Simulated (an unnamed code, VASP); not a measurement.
One calculation of CsCl, two programs

```
Cs Cl
1.0
     4.12300    0.00000    0.00000
     0.00000    4.12300    0.00000
     0.00000    0.00000    4.12300
Cs Cl
1 1
Direct
  0.00000 0.00000 0.00000
  0.50000 0.50000 0.50000
```

Alike in both runs: task relaxation of cell and atoms; functional PBE; k mesh 6 × 6 × 6; occupations gaussian, width 0.02 eV; no spin polarisation.

|  | VASP | unnamed code |
| --- | --- | --- |
| version | VASP 6.6.1 | unnamed code |
| potentials or method | VASP PAW PBE potentials, release 64 (Cs_sv, Cl), cutoff 500 eV | scalar-relativistic, plane waves, PAW |
| valence electrons in the cell | 16 | 16 |

|  | VASP | unnamed code | unnamed code less VASP |
| --- | --- | --- | --- |
| gap on the k mesh at the Fermi level, each at its own relaxed structure (eV) | 5.00 | 5.01 | +0.013 |
| relaxed volume (Å³/atom) | 37.22 | 37.19 | -0.029 |
| relaxed cell length with the largest relative difference (Å) | 4.207 | 4.206 | -0.0011 |

Spin-orbit coupling is off throughout.

Cost of the runs:

- unnamed code: 0.96 s of wall time on 4 threads of an AMD EPYC 9R45 (Zen 5), started by `dft run input.yaml --threads 4 --pin off --max-ram 9216MiB --backend cpu --events-out ev --progress --plain --runs-dir out`.

Each time is that of a single run on a host shared with other jobs, which can slow it. The unnamed code's time covers its whole relaxation, of 5 steps. The unnamed code was a development build.
